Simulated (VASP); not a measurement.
KBr:

```
CELL_PARAMETERS angstrom
0.00000 3.30225 3.30225
3.30225 0.00000 3.30225
3.30225 3.30225 0.00000
ATOMIC_POSITIONS crystal
K 0.00000 0.00000 0.00000
Br 0.50000 0.50000 0.50000
```

Base run:

| Item | Value |
| --- | --- |
| Program | VASP 6.6.1 |
| Functional | HSE06 |
| Potentials or basis | VASP PAW PBE potentials, release 64 (K_sv, Br) |
| Cutoff | 520 eV |
| k mesh | 4 × 4 × 4 |
| Occupations | gaussian, width 0.01 eV |
| Spin | no spin polarisation |

Its results: band gap on the k mesh 5.59 eV; pressure 0.5 GPa.

Question: The run is repeated on the same cell with these changes: functional from HSE06 to PBE0. What comes out?

Answer: Band gap on the k mesh 6.32 eV; pressure 0.4 GPa.

Caveats: the PAW data sets were made with another functional, which shifts forces and pressure a little.

Timing: of two timed runs behind this (inputs of 2 atoms), the shorter took 9.4 min of wall time and the longer 10 min, on one MPI rank of Intel Xeon Platinum 8488C (Sapphire Rapids). The hosts were shared with other jobs.
